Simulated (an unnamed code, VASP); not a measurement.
**Two plane-wave programs on BaTiO3**

```
Ba Ti O
1.0
     2.97151    1.84081    2.35630
    -2.75463    1.46518    2.35630
    -0.21687   -3.30599    2.35630
Ba Ti O
1 1 3
Direct
  0.00495 0.00495 0.00495
  0.51919 0.51919 0.51919
  0.48839 0.48839 0.97777
  0.48839 0.97777 0.48839
  0.97777 0.48839 0.48839
```

Change from the starting cell: strain +0.1312 x Voigt [0, 0, 0, 0, 0, 1], atoms carried along.

Alike in both runs: task single point; functional PBE; k mesh 6 × 6 × 6; occupations gaussian, width 0.05 eV; no spin polarisation.

```csv
,VASP,unnamed code
version,VASP 6.6.1,unnamed code
potentials or method,"VASP PAW PBE potentials, release 64 (Ba_sv, Ti_sv, O)","scalar-relativistic, plane waves, PAW"
plane-wave cutoff (eV),520,420
valence electrons in the cell,40,40
```

|  | VASP | unnamed code | unnamed code less VASP |
| --- | --- | --- | --- |
| gap on the k mesh at the Fermi level (eV) | 2.20 | 2.23 | +0.034 |
| least direct gap on the mesh (eV) | 2.60 | 2.61 | +0.012 |
| pressure (GPa) | 3.8 | 2.2 | -1.67 |
| traceless stress, the component that is largest in VASP (GPa) | -14.05 | -13.61 | +0.447 |
| rms of the force components (eV/Å) | 0.347 | 0.327 | -0.0205 |

Atom by atom the forces differ by 0.040 eV/Å (rms over components). The functional is the same, so the differences come from potentials, cutoffs and numerics.

Spin-orbit coupling is off throughout.

How long it took:

|  | VASP | unnamed code |
| --- | --- | --- |
| wall time | not given | 21 s |
| run on | 1 core | 1 thread |
| processor | virtual AMD Turin | Arm Neoverse V2 |
| launch command | `mpirun -np 1 vasp_std > vasp.out` | `dft run input.yaml --threads 1 --pin off --max-ram 2560MiB --backend cpu --events-out ev --progress --plain --runs-dir out` |

Each run was timed once on a host shared with other jobs, which can slow it. A time includes anything else that the run computed. The unnamed code was a development build.
